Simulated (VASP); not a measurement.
# MoSeS: single point with PBEsol+D3(BJ)

MoSeS, a slab with vacuum:

```
S Mo Se
1.0
     3.17561    0.00000    0.00000
    -1.58781    2.75016    0.00000
     0.00000    0.00000   25.12982
S Mo Se
1 1 1
Direct
  0.66667 0.33333 0.54489
  0.33333 0.66667 0.61000
  0.66667 0.33333 0.67726
```

```json
{
 "Program": "VASP 6.6.1",
 "Task": "single point",
 "Functional": "PBEsol",
 "Dispersion": "D3(BJ)",
 "Potentials or basis": "VASP PAW PBE potentials, release 64 (S, Mo_sv, Se)",
 "Cutoff": "400 eV",
 "k mesh": "12 × 12 × 1",
 "Occupations": "gaussian, width 0.04 eV",
 "Spin": "no spin polarisation"
}
```

| Quantity | Value |
| --- | --- |
| Largest force | 1.697 eV/Å |
| Band gap on the k mesh | 1.57 eV (least direct gap 1.86 eV) |
| Dispersion energy per atom | -0.269 eV |

Forces in eV/Å, atoms in the order of the input:
```
S    0.000  0.000  1.584
Mo   0.000  0.000 -1.697
Se   0.000  0.000  0.113
```

Levels at points of the mesh, in eV from the valence-band top:
| k point | band 10 | band 11 | band 12 | band 13 | band 14 | band 15 | band 16 | band 17 |
| --- | --- | --- | --- | --- | --- | --- | --- | --- |
| (0.00, 0.00, 0.00) | -2.14 | -1.05 | -1.05 | -0.49 | 2.73 | 2.73 | 3.39 | 3.39 |
| (0.50, 0.00, 0.00) | -2.82 | -2.15 | -0.77 | -0.57 | 2.31 | 2.63 | 3.66 | 4.16 |

Run time: 52 s on 1 thread of Intel(R) Xeon(R) 6975P-C (Granite Rapids), on a shared host, peak memory 0.31 GiB.

Caveat: the PAW data sets were made with another functional, which shifts forces and pressure a little.
